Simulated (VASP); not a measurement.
# CoCl2O2 (C2/m) in VASP: single point with PBE

Aim: the single point of CoCl2O2 with PBE.

Program: VASP 6.6.1. These are calculated values, not measurements. Logs are shortened: lines on timing, memory, paths and dates and some standing lists are left out, and cuts for length are marked.

## Step 1: The cell of the first run

Symmetry: C2/m, No. 12, monoclinic system. The conventional cell has a = 7.162 Å, b = 7.854 Å, c = 3.483 Å, α = 90.00°, β = 96.93°, γ = 90.00°. Co (site symmetry 2/m) has 2 O at 1.63 Å within 2.2 Å. Within 3.1 Å of Cl (site symmetry m) lie 2 Co at 2.38 to 2.45 Å and 4 O at 2.88 to 2.94 Å. Within 2.2 Å of O (site symmetry 2) lie 1 Co at 1.63 Å.

## Step 2: Single point, PBE, collinear spin, ferromagnetic start

Contents of INCAR:

```
PREC = Accurate ; ENCUT = 520
EDIFF = 1E-6 ; ISMEAR = -1
SIGMA = 0.01 ; LREAL = False
LASPH = True ; NELM = 150
ALGO = Normal ; ISIF = 2
LWAVE = False ; LCHARG = True
ISPIN = 2 ; MAGMOM = 2 0 0 0 0
LORBIT = 11 ; LMAXMIX = 4
GGA = PE ; LELF = True
LVHAR = True ; NBANDS = 30
```

Contents of KPOINTS:

```
regular mesh
0
Gamma
  4 4 7
```

Contents of POSCAR:

```
CoCl2O2
1.0
    3.5808710000     -3.9269530000      0.0000000000
    3.5808710000      3.9269530000      0.0000000000
   -0.4203970000      0.0000000000      3.4576140000
Co Cl O
1 2 2
Direct
    0.0000000000      0.0000000000      0.0000000000
    0.7655230000      0.7655230000      0.4279410000
    0.2344770000      0.2344770000      0.5720590000
    0.7918370000      0.2081630000      0.0000000000
    0.2081630000      0.7918370000      0.0000000000
```

Potentials or basis: VASP PAW PBE potentials, release 64 (Co, Cl, O).

Launch:

```sh
cat potpaw_PBE.64/Co/POTCAR potpaw_PBE.64/Cl/POTCAR potpaw_PBE.64/O/POTCAR > POTCAR
mpirun -np 1 vasp_std > vasp.out
```

OUTCAR:

```text
PREC = Accurate
   ENCUT = 520
   EDIFF = 1E-6
   ISMEAR = -1
   LREAL = False
   LASPH = True
   NELM = 150
   ISIF = 2
   ISPIN = 2
   LORBIT = 11
   GGA = PE

 ion  position               nearest neighbor table
   1  0.000  0.000  0.000-   4 1.63   5 1.63   2 2.38   3 2.38   3 2.45   2 2.45
   2  0.766  0.766  0.428-   1 2.38   1 2.45
   3  0.234  0.234  0.572-   1 2.38   1 2.45
   4  0.792  0.208  0.000-   1 1.63
   5  0.208  0.792  0.000-   1 1.63

  LATTYP: Found a base centered monoclinic cell.
 ALAT       =     7.1617420000
 B/A-ratio  =     1.0966474358
 C/A-ratio  =     0.4863449989
 COS(beta)  =    -0.1206970018

  Lattice vectors:

 A1 = (   3.5808710000,  -3.9269530000,   0.0000000000)
 A2 = (   3.5808710000,   3.9269530000,   0.0000000000)
 A3 = (  -0.4203970000,   0.0000000000,   3.4576140000)

Analysis of symmetry for initial positions (statically):
=====================================================================
 Subroutine PRICEL returns:
 Original cell was already a primitive cell.

 Routine SETGRP: Setting up the symmetry group for a
 base centered monoclinic supercell.

 Subroutine GETGRP returns: Found  4 space group operations
 (whereof  4 operations were pure point group operations)
 out of a pool of  4 trial point group operations.

The static configuration has the point symmetry C_2h.

Analysis of symmetry for dynamics (positions and initial velocities):
=====================================================================
 Subroutine PRICEL returns:
 Original cell was already a primitive cell.

 Routine SETGRP: Setting up the symmetry group for a
 base centered monoclinic supercell.

 Subroutine GETGRP returns: Found  4 space group operations
 (whereof  4 operations were pure point group operations)
 out of a pool of  4 trial point group operations.

The dynamic configuration has the point symmetry C_2h.

Analysis of structural, dynamic, and magnetic symmetry:
=====================================================================
 Subroutine PRICEL returns:
 Original cell was already a primitive cell.

 Routine SETGRP: Setting up the symmetry group for a
 base centered monoclinic supercell.

 Subroutine GETGRP returns: Found  4 space group operations
 (whereof  4 operations were pure point group operations)
 out of a pool of  4 trial point group operations.

The overall configuration has the point symmetry C_2h.

 Subroutine INISYM returns: Found  4 space group operations
 (whereof  4 operations are pure point group operations),
 and found     1 'primitive' translations

----------------------------------------------------------------------------------------

                                     Primitive cell

  volume of cell :      97.2413

  direct lattice vectors                    reciprocal lattice vectors
     3.580871000 -3.926953000  0.000000000     0.139630833 -0.127325181  0.016977136
     3.580871000  3.926953000  0.000000000     0.139630833  0.127325181  0.016977136
    -0.420397000  0.000000000  3.457614000     0.000000000  0.000000000  0.289216784

  length of vectors
     5.314470527  5.314470527  3.483077405     0.189727948  0.189727948  0.289216784

  position of ions in fractional coordinates (direct lattice)
     0.000000000  0.000000000  0.000000000
     0.765523000  0.765523000  0.427941000
     0.234477000  0.234477000  0.572059000
     0.791837000  0.208163000  0.000000000
     0.208163000  0.791837000  0.000000000

  ion indices of the primitive-cell ions
   primitive index   ion index
                 1           1
                 2           2
                 3           3
                 4           4
                 5           5

----------------------------------------------------------------------------------------

 KPOINTS: regular mesh

Automatic generation of k-mesh.
 Grid dimensions read from file:
 generate k-points for:    4    4    7

 Generating k-lattice:

  Cartesian coordinates                     Fractional coordinates (reciprocal lattice)
     0.034907708 -0.031831295  0.004244284     0.250000000  0.000000000  0.000000000
     0.034907708  0.031831295  0.004244284     0.000000000  0.250000000  0.000000000
     0.000000000  0.000000000  0.041316683     0.000000000  0.000000000  0.142857143

  Length of vectors
     0.047431987  0.047431987  0.041316683

  Shift w.r.t. Gamma in fractional coordinates (k-lattice)
     0.000000000  0.000000000  0.000000000

 Subroutine IBZKPT returns following result:
 ===========================================

 Found     37 irreducible k-points:

 Following reciprocal coordinates:
            Coordinates               Weight
  0.000000  0.000000  0.000000      1.000000
  0.250000  0.000000 -0.000000      4.000000
  0.500000  0.000000 -0.000000      2.000000
  0.250000  0.250000 -0.000000      2.000000
  0.500000  0.250000 -0.000000      4.000000
 -0.250000  0.250000  0.000000      2.000000
[... 16 lines left out ...]
  0.500000  0.250000  0.285714      4.000000
 -0.250000  0.250000  0.285714      4.000000
 [... further k-points ...]
   k-points           NKPTS =     37   k-points in BZ     NKDIM =     37   number of bands    NBANDS=     30
   number of dos      NEDOS =    301   number of ions     NIONS =      5
   total plane-waves  NPLWV =  44800
   dimension x,y,z NGX =    40 NGY =   40 NGZ =   28
   dimension x,y,z NGXF=    80 NGYF=   80 NGZF=   56
   ions per type =               1   2   2
   NGX,Y,Z   is equivalent  to a cutoff of  12.51, 12.51, 13.36 a.u.
   NGXF,Y,Z  is equivalent  to a cutoff of  25.03, 25.03, 26.73 a.u.
 SYSTEM =  unknown system
   PREC   = accura    normal or accurate (medium, high low for compatibility)
   ISTART =      0    job   : 0-new  1-cont  2-samecut
   ICHARG =      2    charge: 1-file 2-atom 10-const
   ISPIN  =      2    spin polarized calculation?
   LNONCOLLINEAR =      F non collinear calculations
   LSORBIT =      F    spin-orbit coupling
   LASPH  =      T    aspherical Exc in radial PAW
   ENCUT  =  520.0 eV  38.22 Ry    6.18 a.u.   9.88  9.88  6.48*2*pi/ulx,y,z
   NELM   =    150;   NELMIN=  2; NELMDL= -5     # of ELM steps
   EDIFF  = 0.1E-05   stopping-criterion for ELM
   LREAL  =      F    real-space projection
   EDIFFG = 0.1E-04   stopping-criterion for IOM
   NSW    =      0    number of steps for IOM
   IBRION =     -1    ionic relax: 0-MD 1-quasi-New 2-CG
   NFREE  =      0    steps in history (QN), initial steepest desc. (CG)
   ISIF   =      2    stress and relaxation
   ISYM   =      2    0-nonsym 1-usesym 2-fastsym
   POTIM  = 0.5000    time-step for ionic-motion
   TEBEG  =    0.0;   TEEND  =   0.0 temperature during run
   PSTRESS=    0.0 pullay stress
   NELECT =      35.0000    total number of electrons
   NUPDOWN=      -1.0000    fix difference up-down
   EMIN   =  10.00;   EMAX   =-10.00  energy-range for DOS
   EFERMI =   0.00;   METHOD = LEGACY
   ISMEAR =    -1;   SIGMA  =   0.01  broadening in eV -4-tet -1-fermi 0-gaus
   EFERMI_NEDOS =   21; number of points for ismear=-14 and -15
   IALGO  =     38    algorithm
   IMIX   =      4    mixing-type and parameters
     AMIX     =   0.40;   BMIX     =  1.00
     AMIX_MAG =   1.60;   BMIX_MAG =  1.00
  volume/ion in A,a.u.               =      19.45       131.24
  Fermi-wavevector in a.u.,A,eV,Ry     =   1.164521  2.200625 18.450976  1.356108
  Thomas-Fermi vector in A             =   2.301058
   LORBIT       =     11    0 simple, 1 ext, 2 COOP (PROOUT), +10 PAW based schemes
   GGA     = PE    functional components
   LHFCALC =     F    Hartree Fock is set to
   AEXX    =    0.0000 exact exchange contribution
   IVDW    =     0    specifies the selected vdW correction
   LEPSILON=     F    determine dielectric tensor
   LRPA    =     F    only Hartree local field effects (RPA)
 spin polarized calculation
  energy-cutoff  :      520.00
  volume of cell :       97.24
 maximum number of plane-waves:      2636
   NGX = 19   NGY = 19   NGZ = 13

 number of electron      34.9999992 magnetization       0.9993288

 Free energy of the ion-electron system (eV)
  ---------------------------------------------------
  ext. energy  EPLUGINS =         0.00000000
  ---------------------------------------------------
  free energy    TOTEN  =       -20.61165466 eV

  energy without entropy =      -20.60979612  energy(sigma->0) =      -20.61072539

 E-fermi :  -0.0343     XC(G=0):  -8.5882

 val. band max:       -0.0385779268   @ k =  -0.2500   0.2500   0.4286
 cond. band min:      -0.0287588406   @ k =  -0.2500  -0.2500   0.2857
 fundamental gap:      0.0098190862
 Fermi energy:        -0.0342597461

 spin component 1

 k-point     1 :       0.0000    0.0000    0.0000
  band No.  band energies     occupation
      1     -17.9539      1.00000
      2     -17.0159      1.00000
      3     -14.2270      1.00000
      4     -13.9146      1.00000
      5      -5.3657      1.00000
      6      -5.0957      1.00000
[... 757 lines left out ...]
     28      11.8025      0.00000
     29      12.3991      0.00000

 [... further k-points ...]

 spin component 2

 k-point     1 :       0.0000    0.0000    0.0000
  band No.  band energies     occupation
      1     -17.9390      1.00000
      2     -17.0198      1.00000
      3     -14.1391      1.00000
      4     -13.8287      1.00000
      5      -5.1399      1.00000
      6      -4.7253      1.00000
[... 757 lines left out ...]
     28      11.9066      0.00000
     29      12.4485      0.00000

 [... further k-points ...]

 [bands above 29 left out]

------------------------ aborting loop because EDIFF is reached ----------------------------------------

  FORCE on cell =-STRESS in cart. coord.  units (eV):
  Direction    XX          YY          ZZ          XY          YZ          ZX
  --------------------------------------------------------------------------------------
  -------------------------------------------------------------------------------------
  Total       -0.5831152     -1.4840242     -0.6132159      0.0000000      0.0000000     -0.1346246
  in kB       -9.6075812    -24.4512290    -10.1035291      0.0000000      0.0000000     -2.2181154
  external PRESSURE =     -14.7207797 kB  Pullay stress =       0.0000000 kB

 VOLUME and BASIS-vectors are now :
 -----------------------------------------------------------------------------
  energy-cutoff  :      520.00
  volume of cell :       97.24
      direct lattice vectors                 reciprocal lattice vectors
     3.580871000 -3.926953000  0.000000000     0.139630833 -0.127325181  0.016977136
     3.580871000  3.926953000  0.000000000     0.139630833  0.127325181  0.016977136
    -0.420397000  0.000000000  3.457614000     0.000000000  0.000000000  0.289216784

 POSITION                                       TOTAL-FORCE (eV/Angst)
 -----------------------------------------------------------------------------------
      0.00000      0.00000      0.00000        -0.000000      0.000000     -0.000000
      5.30257      0.00000      1.47965         0.252639      0.000000      0.103134
      1.43877      0.00000      1.97796        -0.252639      0.000000     -0.103134
      3.58087     -2.29206      0.00000        -0.000000     -0.567194     -0.000000
      3.58087      2.29206      0.00000        -0.000000      0.567194      0.000000
 -----------------------------------------------------------------------------------
    total drift:                                0.000000     -0.000000     -0.000000

  FREE ENERGIE OF THE ION-ELECTRON SYSTEM (eV)
  ---------------------------------------------------
  free  energy   TOTEN  =       -20.6116546612 eV

  energy  without entropy=      -20.6097961214  energy(sigma->0) =      -20.61072539

 total charge

# of ion       s       p       d       tot
------------------------------------------
    1        0.464   0.838   7.193   8.496
    2        1.618   3.403   0.000   5.021
    3        1.618   3.403   0.000   5.021
    4        1.618   3.189   0.000   4.807
    5        1.618   3.189   0.000   4.807
--------------------------------------------------
tot          6.936  14.023   7.193  28.152

 magnetization (x)

# of ion       s       p       d       tot
------------------------------------------
    1        0.000   0.002   0.820   0.822
    2        0.004   0.056   0.000   0.060
    3        0.004   0.056   0.000   0.060
    4        0.000  -0.004   0.000  -0.004
    5        0.000  -0.004   0.000  -0.004
--------------------------------------------------
tot          0.008   0.106   0.820   0.934
```

It took 2.2 min on 1 thread of AMD EPYC 9R45 (Zen 5), shared host; peak memory 0.3 GiB.

Results:

```
Free energy                                           : -20.6117 eV
Pressure                                              : -1.5 GPa
Largest force                                         : 0.567 eV/Å
Band gap on the k mesh                                : zero (filled and empty bands overlap)
Net moment                                            : 1.00 μB per cell
Site moments                                          : Co +0.82; Cl +0.06; O -0.00 μB
Valence electrons inside the program's atomic spheres : Co 8.50; Cl 5.02; O 4.81
```

Forces on the atoms (eV/Å):
```
Co   0.000  0.000  0.000
Cl   0.253  0.000  0.103
Cl  -0.253  0.000 -0.103
O    0.000 -0.567  0.000
O    0.000  0.567  0.000
```

Stress tensor (GPa, compression positive):
```
-0.96  0.00 -0.22
 0.00 -2.45  0.00
-0.22  0.00 -1.01
```

Caveat: a cell with one magnetic atom can't hold antiferromagnetic order, which such compounds often take; semilocal functionals often make such compounds metallic where correlation or magnetic order opens a gap, which also shifts bond lengths. With open d or f shells a metallic result of PBE can be an artefact of self-interaction; +U or a hybrid may open a gap.
